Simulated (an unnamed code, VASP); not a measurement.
One calculation of Cd, two programs

```
Cd
1.0
     2.97887   -0.04468   -0.04468
    -1.52813    2.60212   -0.01636
    -0.08426   -0.08426    5.61765
Cd
2
Direct
  0.33333 0.66667 0.25000
  0.66667 0.33333 0.75000
```

Change from the starting cell: equal xy, yz and zx shear strains of -3 %, crystal datasets.

Alike in both runs: task electric field gradients; functional PBE; k mesh 14 × 14 × 7; occupations fermi-dirac, width 0.05 eV; no spin polarisation.

|  | VASP | unnamed code |
| --- | --- | --- |
| version | VASP 6.6.1 | unnamed code |
| potentials or method | VASP PAW PBE potentials, release 64 (Cd), cutoff 520 eV | all-electron PAW with datasets made for the crystal, scalar-relativistic |

The unnamed code gave:

```
pressure (GPa)                                                : 3.2
traceless stress, the component that is largest in VASP (GPa) : -0.63
size of Vzz on the site where it differs most (V/Å²)          : 76.4
```

Problem. Estimate VASP's values.

Solution. Pressure (GPa): 3.5; traceless stress, the component that is largest in VASP (GPa): -0.79; size of Vzz on the site where it differs most (V/Å²): 80.8.

The unnamed code ran all-electron here, and VASP with PAW potentials.

Cost of the runs:

- unnamed code: 52 s of wall time on 1 thread of an AMD EPYC 7B13 (Zen 3), started by `dft run input.yaml --threads 1 --pin off --max-ram 3072MiB --backend cpu --events-out ev --progress --plain --runs-dir out`.

Each run was timed once on a host shared with other jobs, which can slow it. A time includes anything else that the run computed. The unnamed code was a development build. These times show the scale of the cost.
